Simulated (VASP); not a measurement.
# CoSi2 (Pm) in VASP: single point with PBE

Aim: the single point of CoSi2 with PBE.

All numbers are computed with VASP 6.6.1; they aren't measurements. Logs are shortened: lines on timing, memory, paths and dates and some standing lists are left out, and cuts for length are marked.

## (1) The cell of the first run

Symmetry: Pm, No. 6, monoclinic system. The conventional cell has a = 3.790 Å, b = 3.790 Å, c = 10.780 Å, α = 90.00°, β = 96.05°, γ = 90.00°. Within 3.1 Å of Co (site symmetry m) lie 8 Si at 2.32 Å. Within 3.1 Å of Co (site symmetry m) lie 8 Si at 2.32 Å. Co (site symmetry m) has 8 Si at 2.32 Å within 3.1 Å. Co (site symmetry m) has 1 Si at 1.54 Å within 2.1 Å. Within 2.1 Å of Si (site symmetry m) lie 1 Co at 1.54 Å. Within 3.1 Å of Si (site symmetry m) lie 4 Co at 2.32 Å and 6 Si at 2.68 Å. Within 3.1 Å of Si (site symmetry m) lie 4 Co at 2.32 Å and 6 Si at 2.68 Å. Si (site symmetry m) has 4 Co at 2.32 Å and 6 Si at 2.68 to 2.91 Å within 3.1 Å.

## (2) Single point, PBE

File INCAR:

```
  PREC = Accurate
  ENCUT = 520
  EDIFF = 1E-6
  ISMEAR = 0
  SIGMA = 0.15
  LREAL = F
  LASPH = T
  NELM = 80
  ALGO = Fast
  ISIF = 2
  LWAVE = F
  LCHARG = F
  GGA = PE
  NBANDS = 46
```

File KPOINTS:

```
Automatic mesh
0
Gamma
  12 12 5
```

File POSCAR:

```
CoSi2
1.0
   -2.6799390577     -2.6799390577      0.0000000000
    2.6799390577     -2.6799390577      0.0000000000
   -0.8039817173     -0.8039817173     10.7197562308
Co Si
4 8
Direct
    0.4437500000      0.5000000000      0.1875000000
   -0.1312500000      0.0000000000      0.4375000000
    0.2937500000      0.5000000000      0.6875000000
   -0.2812500000      0.0000000000      0.9375000000
    0.4812500000      0.0000000000      0.0625000000
   -0.0937500000      0.5000000000      0.3125000000
    0.3312500000      0.0000000000      0.5625000000
   -0.2437500000      0.5000000000      0.8125000000
    0.4062500000      0.0000000000      0.3125000000
   -0.1687500000      0.5000000000      0.5625000000
    0.2562500000      0.0000000000      0.8125000000
   -0.0187500000      0.5000000000      0.0625000000
```

Potentials or basis: VASP PAW PBE potentials, release 64 (Co, Si).

Command:

```bash
$ cat potpaw_PBE.64/Co/POTCAR potpaw_PBE.64/Si/POTCAR > POTCAR
$ mpirun -np 1 vasp_std > vasp.out
```

OUTCAR:

```text
PREC = Accurate
   ENCUT = 520
   EDIFF = 1E-6
   ISMEAR = 0
   LREAL = F
   LASPH = T
   NELM = 80
   ISIF = 2
   GGA = PE

 ion  position               nearest neighbor table
   1  0.444  0.500  0.188-   6 2.32  12 2.32   9 2.32   5 2.32   5 2.32   9 2.32  12 2.32   6 2.32

   2  0.869  0.000  0.438-   7 2.32   9 2.32   6 2.32  10 2.32   6 2.32  10 2.32   9 2.32   7 2.32

   3  0.294  0.500  0.688-   8 2.32  10 2.32  11 2.32  11 2.32   7 2.32   7 2.32  10 2.32   8 2.32

   4  0.719  0.000  0.938-   5 1.54  11 2.32   8 2.32   8 2.32  11 2.32  12 2.58  12 2.58
   5  0.481  0.000  0.062-   4 1.54   1 2.32   1 2.32  12 2.68   9 2.68  12 2.68  12 2.68  12 2.68
                            11 2.91
   6  0.906  0.500  0.312-   1 2.32   2 2.32   2 2.32   1 2.32  10 2.68  12 2.68   9 2.68   9 2.68
                             9 2.68   9 2.68
   7  0.331  0.000  0.562-   2 2.32   3 2.32   3 2.32   2 2.32  10 2.68  11 2.68   9 2.68  10 2.68
                            10 2.68  10 2.68
   8  0.756  0.500  0.812-   3 2.32   4 2.32   4 2.32   3 2.32  11 2.68  10 2.68  11 2.68  11 2.68
                            11 2.68  12 2.91
   9  0.406  0.000  0.312-   2 2.32   1 2.32   1 2.32   2 2.32   7 2.68   5 2.68   6 2.68   6 2.68
                             6 2.68   6 2.68
  10  0.831  0.500  0.562-   3 2.32   2 2.32   2 2.32   3 2.32   8 2.68   6 2.68   7 2.68   7 2.68
                             7 2.68   7 2.68
  11  0.256  0.000  0.812-   4 2.32   3 2.32   3 2.32   4 2.32   7 2.68   8 2.68   8 2.68   8 2.68
                             8 2.68   5 2.91
  12  0.981  0.500  0.062-   1 2.32   1 2.32   4 2.58   4 2.58   5 2.68   5 2.68   6 2.68   5 2.68
                             5 2.68   8 2.91

 -----------------------------------------------------------------------------
|                                                                             |
|           W    W    AA    RRRRR   N    N  II  N    N   GGGG   !!!           |
|           W    W   A  A   R    R  NN   N  II  NN   N  G    G  !!!           |
|           W    W  A    A  R    R  N N  N  II  N N  N  G       !!!           |
|           W WW W  AAAAAA  RRRRR   N  N N  II  N  N N  G  GGG   !            |
|           WW  WW  A    A  R   R   N   NN  II  N   NN  G    G                |
|           W    W  A    A  R    R  N    N  II  N    N   GGGG   !!!           |
|                                                                             |
|     The distance between some ions is very small. Please check the          |
|     nearest-neighbor list in the OUTCAR file.                               |
|     I HOPE YOU KNOW WHAT YOU ARE DOING!                                     |
|                                                                             |
 -----------------------------------------------------------------------------

  LATTYP: Found a simple monoclinic cell.
 ALAT       =     3.7900061617
 B/A-ratio  =     1.0000000000
 C/A-ratio  =     2.8442925307
 COS(beta)  =    -0.1054743831

  Lattice vectors:

 A1 = (  -2.6799390577,  -2.6799390577,   0.0000000000)
 A2 = (  -2.6799390577,   2.6799390577,   0.0000000000)
 A3 = (   0.8039817173,   0.8039817173, -10.7197562308)

Analysis of symmetry for initial positions (statically):
=====================================================================
 Subroutine PRICEL returns:
 Original cell was already a primitive cell.

 Routine SETGRP: Setting up the symmetry group for a
 simple monoclinic supercell.

 Subroutine GETGRP returns: Found  2 space group operations
 (whereof  2 operations were pure point group operations)
 out of a pool of  4 trial point group operations.

The static configuration has the point symmetry C_1h.

Analysis of symmetry for dynamics (positions and initial velocities):
=====================================================================
 Subroutine PRICEL returns:
 Original cell was already a primitive cell.

 Routine SETGRP: Setting up the symmetry group for a
 simple monoclinic supercell.

 Subroutine GETGRP returns: Found  2 space group operations
 (whereof  2 operations were pure point group operations)
 out of a pool of  4 trial point group operations.

The dynamic configuration has the point symmetry C_1h.

 Subroutine INISYM returns: Found  2 space group operations
 (whereof  2 operations are pure point group operations),
 and found     1 'primitive' translations

----------------------------------------------------------------------------------------

                                     Primitive cell

  volume of cell :     153.9802

  direct lattice vectors                    reciprocal lattice vectors
    -2.679939058 -2.679939058  0.000000000    -0.186571407 -0.186571407 -0.027985711
     2.679939058 -2.679939058  0.000000000     0.186571407 -0.186571407  0.000000000
    -0.803981717 -0.803981717 10.719756231     0.000000000  0.000000000  0.093285703

  length of vectors
     3.790006162  3.790006162 10.779886217     0.265331829  0.263851814  0.093285703

  position of ions in fractional coordinates (direct lattice)
     0.443750000  0.500000000  0.187500000
     0.868750000  0.000000000  0.437500000
     0.293750000  0.500000000  0.687500000
     0.718750000  0.000000000  0.937500000
     0.481250000  0.000000000  0.062500000
     0.906250000  0.500000000  0.312500000
     0.331250000  0.000000000  0.562500000
     0.756250000  0.500000000  0.812500000
     0.406250000  0.000000000  0.312500000
     0.831250000  0.500000000  0.562500000
     0.256250000  0.000000000  0.812500000
     0.981250000  0.500000000  0.062500000

  ion indices of the primitive-cell ions
   primitive index   ion index
                 1           1
                 2           2
                 3           3
                 4           4
                 5           5
                 6           6
                 7           7
                 8           8
                 9           9
                10          10
                11          11
                12          12

----------------------------------------------------------------------------------------

 KPOINTS: Automatic mesh

Automatic generation of k-mesh.
 Grid dimensions read from file:
 generate k-points for:   12   12    5

 Generating k-lattice:

  Cartesian coordinates                     Fractional coordinates (reciprocal lattice)
    -0.015547617 -0.015547617 -0.002332143     0.083333333  0.000000000  0.000000000
     0.015547617 -0.015547617  0.000000000     0.000000000  0.083333333  0.000000000
     0.000000000  0.000000000  0.018657141     0.000000000  0.000000000  0.200000000

  Length of vectors
     0.022110986  0.021987651  0.018657141

  Shift w.r.t. Gamma in fractional coordinates (k-lattice)
     0.000000000  0.000000000  0.000000000

 Subroutine IBZKPT returns following result:
 ===========================================

 Found    217 irreducible k-points:

 Following reciprocal coordinates:
            Coordinates               Weight
  0.000000  0.000000  0.000000      1.000000
  0.083333  0.000000  0.000000      2.000000
  0.166667  0.000000  0.000000      2.000000
  0.250000  0.000000  0.000000      2.000000
  0.333333  0.000000  0.000000      2.000000
  0.416667  0.000000 -0.000000      2.000000
[... 16 lines left out ...]
  0.083333  0.250000  0.000000      4.000000
  0.166667  0.250000 -0.000000      4.000000
 [... further k-points ...]
   k-points           NKPTS =    217   k-points in BZ     NKDIM =    217   number of bands    NBANDS=     46
   number of dos      NEDOS =    301   number of ions     NIONS =     12
   total plane-waves  NPLWV =  62720
   dimension x,y,z NGX =    28 NGY =   28 NGZ =   80
   dimension x,y,z NGXF=    56 NGYF=   56 NGZF=  160
   ions per type =               4   8
   NGX,Y,Z   is equivalent  to a cutoff of  12.28, 12.28, 12.34 a.u.
   NGXF,Y,Z  is equivalent  to a cutoff of  24.56, 24.56, 24.67 a.u.
 SYSTEM =  unknown system
   PREC   = accura    normal or accurate (medium, high low for compatibility)
   ISTART =      0    job   : 0-new  1-cont  2-samecut
   ICHARG =      2    charge: 1-file 2-atom 10-const
   ISPIN  =      1    spin polarized calculation?
   LNONCOLLINEAR =      F non collinear calculations
   LSORBIT =      F    spin-orbit coupling
   LASPH  =      T    aspherical Exc in radial PAW
   ENCUT  =  520.0 eV  38.22 Ry    6.18 a.u.   7.05  7.05 20.04*2*pi/ulx,y,z
   NELM   =     80;   NELMIN=  2; NELMDL= -5     # of ELM steps
   EDIFF  = 0.1E-05   stopping-criterion for ELM
   LREAL  =      F    real-space projection
   EDIFFG = 0.1E-04   stopping-criterion for IOM
   NSW    =      0    number of steps for IOM
   IBRION =     -1    ionic relax: 0-MD 1-quasi-New 2-CG
   NFREE  =      0    steps in history (QN), initial steepest desc. (CG)
   ISIF   =      2    stress and relaxation
   ISYM   =      2    0-nonsym 1-usesym 2-fastsym
   POTIM  = 0.5000    time-step for ionic-motion
   TEBEG  =    0.0;   TEEND  =   0.0 temperature during run
   PSTRESS=    0.0 pullay stress
   NELECT =      68.0000    total number of electrons
   NUPDOWN=      -1.0000    fix difference up-down
   EMIN   =  10.00;   EMAX   =-10.00  energy-range for DOS
   EFERMI =   0.00;   METHOD = LEGACY
   ISMEAR =     0;   SIGMA  =   0.15  broadening in eV -4-tet -1-fermi 0-gaus
   EFERMI_NEDOS =   21; number of points for ismear=-14 and -15
   IALGO  =     68    algorithm
   IMIX   =      4    mixing-type and parameters
     AMIX     =   0.40;   BMIX     =  1.00
     AMIX_MAG =   1.60;   BMIX_MAG =  1.00
  volume/ion in A,a.u.               =      12.83        86.59
  Fermi-wavevector in a.u.,A,eV,Ry     =   1.246684  2.355890 21.146444  1.554220
  Thomas-Fermi vector in A             =   2.380850
   LORBIT       =      0    0 simple, 1 ext, 2 COOP (PROOUT), +10 PAW based schemes
   GGA     = PE    functional components
   LHFCALC =     F    Hartree Fock is set to
   AEXX    =    0.0000 exact exchange contribution
   IVDW    =     0    specifies the selected vdW correction
   LEPSILON=     F    determine dielectric tensor
   LRPA    =     F    only Hartree local field effects (RPA)
 non-spin polarized calculation
 RMM-DIIS sequential band-by-band and
 Gauss-broadening in eV      SIGMA  =   0.15
  energy-cutoff  :      520.00
  volume of cell :      153.98
 maximum number of plane-waves:      4172
   NGX = 15   NGY = 15   NGZ = 41

 number of electron      68.0000000 magnetization

 Free energy of the ion-electron system (eV)
  ---------------------------------------------------
  ext. energy  EPLUGINS =         0.00000000
  ---------------------------------------------------
  free energy    TOTEN  =       -69.93055591 eV

  energy without entropy =      -69.88203568  energy(sigma->0) =      -69.90629579

 E-fermi :  10.1399     XC(G=0): -11.7228

 val. band max:       10.1371470997   @ k =   0.1667   0.0833   0.0000
 cond. band min:      10.1454523952   @ k =   0.4167   0.1667   0.2000
 fundamental gap:      0.0083052955
 Fermi energy:        10.1398613145

 k-point     1 :       0.0000    0.0000    0.0000
  band No.  band energies     occupation
      1      -2.9991      2.00000
      2      -1.8245      2.00000
      3      -1.6731      2.00000
      4       1.0289      2.00000
      5       3.0048      2.00000
      6       3.7704      2.00000
[... 38 lines left out ...]
     45      13.8377      0.00000
     46      14.8031      0.00000
[... 1086 lines left out ...]
      6       2.9255      2.00000
[... 38 lines left out ...]
     45      14.5967      0.00000
     46      14.9584      0.00000

 [... further k-points ...]

------------------------ aborting loop because EDIFF is reached ----------------------------------------

  FORCE on cell =-STRESS in cart. coord.  units (eV):
  Direction    XX          YY          ZZ          XY          YZ          ZX
  --------------------------------------------------------------------------------------
  -------------------------------------------------------------------------------------
  Total        5.6587723      5.6587723     29.9981755      6.4514698     15.4574985     15.4574976
  in kB       58.8800346     58.8800346    312.1337156     67.1281237    160.8366630    160.8366540
  external PRESSURE =     143.2979282 kB  Pullay stress =       0.0000000 kB

 VOLUME and BASIS-vectors are now :
 -----------------------------------------------------------------------------
  energy-cutoff  :      520.00
  volume of cell :      153.98
      direct lattice vectors                 reciprocal lattice vectors
    -2.679939058 -2.679939058  0.000000000    -0.186571407 -0.186571407 -0.027985711
     2.679939058 -2.679939058  0.000000000     0.186571407 -0.186571407  0.000000000
    -0.803981717 -0.803981717 10.719756231     0.000000000  0.000000000  0.093285703

 POSITION                                       TOTAL-FORCE (eV/Angst)
 -----------------------------------------------------------------------------------
      0.00000     -2.67994      2.00995         0.547647      0.547647     -0.243133
     -2.67994     -2.67994      4.68989         0.007656      0.007656     -0.105157
      0.00000     -2.67994      7.36983         0.038567      0.038567      0.091190
     -2.67994     -2.67994     10.04977        -9.925641     -9.925641    -21.794285
     -1.33997     -1.33997      0.66998         8.911081      8.911081     22.275210
     -1.33997     -4.01991      3.34992         0.131117      0.131117      0.109473
     -1.33997     -1.33997      6.02986        -0.042758     -0.042758     -0.046257
     -1.33997     -4.01991      8.70980         0.032860      0.032860      0.027006
     -1.33997     -1.33997      3.34992        -0.043610     -0.043610      0.237137
     -1.33997     -4.01991      6.02986         0.042457      0.042457     -0.045055
     -1.33997     -1.33997      8.70980        -0.527298     -0.527298     -0.209811
     -1.33997     -4.01991      0.66998         0.827922      0.827922     -0.296319
 -----------------------------------------------------------------------------------
    total drift:                                0.002743      0.002743      0.002923

  FREE ENERGIE OF THE ION-ELECTRON SYSTEM (eV)
  ---------------------------------------------------
  free  energy   TOTEN  =       -69.9305559081 eV

  energy  without entropy=      -69.8820356781  energy(sigma->0) =      -69.90629579
```

Wall time 62 min (1 thread of AMD EPYC 9755, shared host); peak memory 1 GiB.

Results:

```yaml
Free_energy: -69.9306 eV
Pressure: 14.3 GPa
Largest_force: 25.923 eV/Å
Band_gap_on_the_k_mesh: zero (bands 34 and 35 overlap by 2.17 eV)
```

Forces in eV/Å, atoms in the order of the input:
```
Co    0.548   0.548  -0.243
Co    0.008   0.008  -0.105
Co    0.039   0.039   0.091
Co   -9.926  -9.926 -21.794
Si    8.911   8.911  22.275
Si    0.131   0.131   0.109
Si   -0.043  -0.043  -0.046
Si    0.033   0.033   0.027
Si   -0.044  -0.044   0.237
Si    0.042   0.042  -0.045
Si   -0.527  -0.527  -0.210
Si    0.828   0.828  -0.296
```

Stress tensor (GPa, compression positive):
```
 5.89  6.71 16.08
 6.71  5.89 16.08
16.08 16.08 31.21
```

Caveat: atoms lie so close that the PAW spheres overlap strongly, which falsifies energies and pressures; the cell stands under pressure; the run has no spin polarisation; forces of over 1 eV/Å act on the atoms, so gaps and moduli don't describe the material at rest. Spin polarisation is off, so any magnetic state and its effect on volume and gap are missing.
